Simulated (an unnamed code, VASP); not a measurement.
# P: VASP beside the unnamed code

```xyz
2
Lattice="1.7132 0.9891 2.9036 -1.7132 0.9891 2.9036 0.0000 -1.9782 2.9036" Properties=species:S:1:pos:R:3 pbc="T T T"
P     0.0000    0.0000    2.0417
P     0.0000    0.0000    6.6690
```

Alike in both runs: functional PBE; dispersion D3(BJ); k mesh 16 × 16 × 16; occupations gaussian, width 0.05 eV; no spin polarisation.

The unnamed code relaxed the structure, and its values are those at the end. VASP's run is a single point on that final structure, the one shown.

```csv
,VASP,unnamed code
version,VASP 6.6.1,unnamed code
potentials or method,"VASP PAW PBE potentials, release 64 (P)","scalar-relativistic, plane waves, PAW"
plane-wave cutoff (eV),520,420
valence electrons in the cell,10,10
```

```csv
,VASP,unnamed code,unnamed code less VASP
gap on the k mesh at the Fermi level (eV),none,none,-
pressure (GPa),-0.3,0.0,+0.30
rms of the force components (eV/Å),0.030,0.003,-0.0267
```

A gap of «none» marks a metal or a gap that the smearing closes.

Run times:

- unnamed code: 12 s of wall time on 1 thread of an Intel Xeon 6975P-C (Granite Rapids), started by `dft run input.yaml --threads 1 --pin off --max-ram 2560MiB --backend cpu --events-out ev --progress --plain --runs-dir out`.

Each time is that of a single run on a host shared with other jobs, which can slow it. The unnamed code's time covers its whole relaxation, of 2 steps. The unnamed code was a development build. These times show the scale of the cost.
